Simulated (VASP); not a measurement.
A run of VASP 6.6.1:

File INCAR:

```
PREC = Accurate
ENCUT = 400
EDIFF = 1E-6
ISMEAR = -1
SIGMA = 0.1
LREAL = False
LASPH = True
NELM = 120
ALGO = Normal
ISIF = 2
LWAVE = False
LCHARG = False
GGA = PS
NBANDS = 36
GGA_COMPAT = False
```

The input KPOINTS:

```
Automatic mesh
0
Gamma
  2 2 1
```

POSCAR

```
HgTe
1.0
    4.6757410000      0.0000000000      0.0000000000
   -2.3378710000      4.0493110000      0.0000000000
    0.0000000000      0.0000000000     10.4686430000
Hg Te
3 3
Direct
    0.3136616559      0.3120269103      0.0031256200
   -0.0034363340      0.6846535127      0.6636354874
    0.6842734361     -0.0016590477      0.3339845479
    0.4991940673      0.4903705840      0.4957551805
   -0.0073211322      0.5041314436      0.1622825423
    0.4994111672      0.0105383360      0.8409826374
```

Potentials or basis: VASP PAW PBE potentials, release 64 (Hg, Te).

Command:

```console
$ cat potpaw_PBE.64/Hg/POTCAR potpaw_PBE.64/Te/POTCAR > POTCAR
$ mpirun -np 1 vasp_std > vasp.out
```

Hardware: 1 thread of Intel Xeon 6975P-C, on a shared host.

Q: Estimate the wall time of this run.

A: It took 29 s on 1 thread of Intel Xeon 6975P-C (shared host), peak memory 0.24 GiB. Counts: scf iterations 13, k points 4.
